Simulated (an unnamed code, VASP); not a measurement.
# Bi2Te3: VASP beside the unnamed code

Contents of INCAR:

```
SYSTEM = Bi2Te3
ALGO = Normal ; EDIFF = 1E-7
ENCUT = 520 ; GGA = PE
ISIF = 2 ; ISMEAR = -1
LASPH = .True. ; LCHARG = .False.
LREAL = .False. ; LWAVE = .False.
NBANDS = 32 ; NELM = 60
PREC = Accurate ; SIGMA = 0.05
```

The input KPOINTS:

```
k-points
0
Gamma
  7 7 7
  0 0 0
```

POSCAR

```
Bi2Te3
1.0
    2.1930000000      1.2661291403     10.1656666667
   -2.1930000000      1.2661291403     10.1656666667
    0.0000000000     -2.5322582807     10.1656666667
Bi Te
2 3
Direct
    0.6053920000      0.6019640000      0.5934390000
    0.3995250000      0.4038230000      0.3970330000
    0.7946950000      0.7851570000      0.7925540000
    0.2116570000      0.2085570000      0.2061240000
    0.0036430000      0.0033800000     -0.0061640000
```

input.yaml

```yaml
crystal:
  lattice:
    - [2.193, 1.2661291403, 10.1656666667]
    - [-2.193, 1.2661291403, 10.1656666667]
    - [0.0, -2.5322582807, 10.1656666667]
  atoms:
    - { symbol: Bi, position: [0.605392, 0.601964, 0.593439] }
    - { symbol: Bi, position: [0.399525, 0.403823, 0.397033] }
    - { symbol: Te, position: [0.794695, 0.785157, 0.792554] }
    - { symbol: Te, position: [0.211657, 0.208557, 0.206124] }
    - { symbol: Te, position: [0.003643, 0.00338, -0.006164] }
kpoints:
  mp_grid: { grid: [7, 7, 7] }
scf:
  occupations: { method: fermi_dirac, width: 0.05 }
hamiltonian:
  xc: pbe
  pseudopotentials: { kind: all_electron, lapw: { basis_error: 0.001 } }
output:
  forces: true
  stress: true
  eigenvalues: true
  populations: true
```

Change from the starting cell: atoms moved at random, drawn with an rms of 0.05 Å.

Alike in both runs: task single point; functional PBE; k mesh 7 × 7 × 7; occupations fermi-dirac, width 0.05 eV; no spin polarisation.

|  | VASP | unnamed code |
| --- | --- | --- |
| version | VASP 6.6.1 | unnamed code |
| potentials or method | VASP PAW PBE potentials, release 64 (Bi_d, Te), cutoff 520 eV | all-electron LAPW, scalar-relativistic |

VASP gave:

- gap on the k mesh at the Fermi level (eV): 0.29
- least direct gap on the mesh (eV): 0.29
- pressure (GPa): 1.7
- traceless stress, the component that is largest in VASP (GPa): -0.20
- rms of the force components (eV/Å): 0.081

Problem. What did the unnamed code give for the same quantities?

Solution. gap on the k mesh at the Fermi level (eV): 0.30; least direct gap on the mesh (eV): 0.30; pressure (GPa): 1.7; traceless stress, the component that is largest in VASP (GPa): -0.20; rms of the force components (eV/Å): 0.085.

Atom by atom the forces differ by 0.005 eV/Å (rms over components). The unnamed code ran all-electron here, and VASP with PAW potentials.

Neither program's run includes spin-orbit coupling.

Time and hardware:

- unnamed code: 198 s of wall time on 4 threads of an Intel Xeon Platinum 8259CL (Skylake/Cascade Lake), started by `dft run input.yaml --threads 4 --pin off --max-ram 12288MiB --backend cpu --events-out ev --progress --plain --runs-dir out`.

Each time is that of a single run on a host shared with other jobs, which can slow it. A time includes anything else that the run computed. The unnamed code was a development build. These times show the scale of the cost.
